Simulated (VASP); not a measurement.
Input of a VASP 6.6.1 run:

File INCAR:

```
ALGO = Normal ; EDIFF = 1E-7
ENCUT = 520 ; GGA = PS
ISIF = 2 ; ISMEAR = -1
IVDW = 12 ; LASPH = True
LCHARG = False ; LREAL = False
LWAVE = False ; NBANDS = 16
NELM = 100 ; PREC = Accurate
SIGMA = 0.05
```

File KPOINTS:

```
k-points
0
Gamma
  8 8 8
```

The input POSCAR:

```
InAs
1.0
    0.0000000000      2.9563908761      2.9563908761
    2.9563908761      0.0000000000      2.9563908761
    2.9563908761      2.9563908761      0.0000000000
In As
1 1
Direct
    0.0000000000      0.0000000000      0.0000000000
    0.7500000000      0.7500000000      0.7500000000
```

Potentials or basis: VASP PAW PBE potentials, release 64 (In_d, As).

Command:

```sh
$ cat potpaw_PBE.64/In_d/POTCAR potpaw_PBE.64/As/POTCAR > POTCAR
$ mpirun -np 1 vasp_std > vasp.out
```

Problem. What does it give for the dispersion energy per atom?

Solution. -0.337 eV.

Problem. Predict the pressure.

Solution. 4.0 GPa.

Caveat: the PAW data sets were made with another functional, which shifts forces and pressure a little; pairwise dispersion overbinds metals, which lowers pressure and volume.

Run time: the PBEsol+D3(BJ) single point behind this (2 atoms in its input) took 15 s (wall time) on one MPI rank of Intel Xeon 6975P-C. The host was shared, so the time is rough.
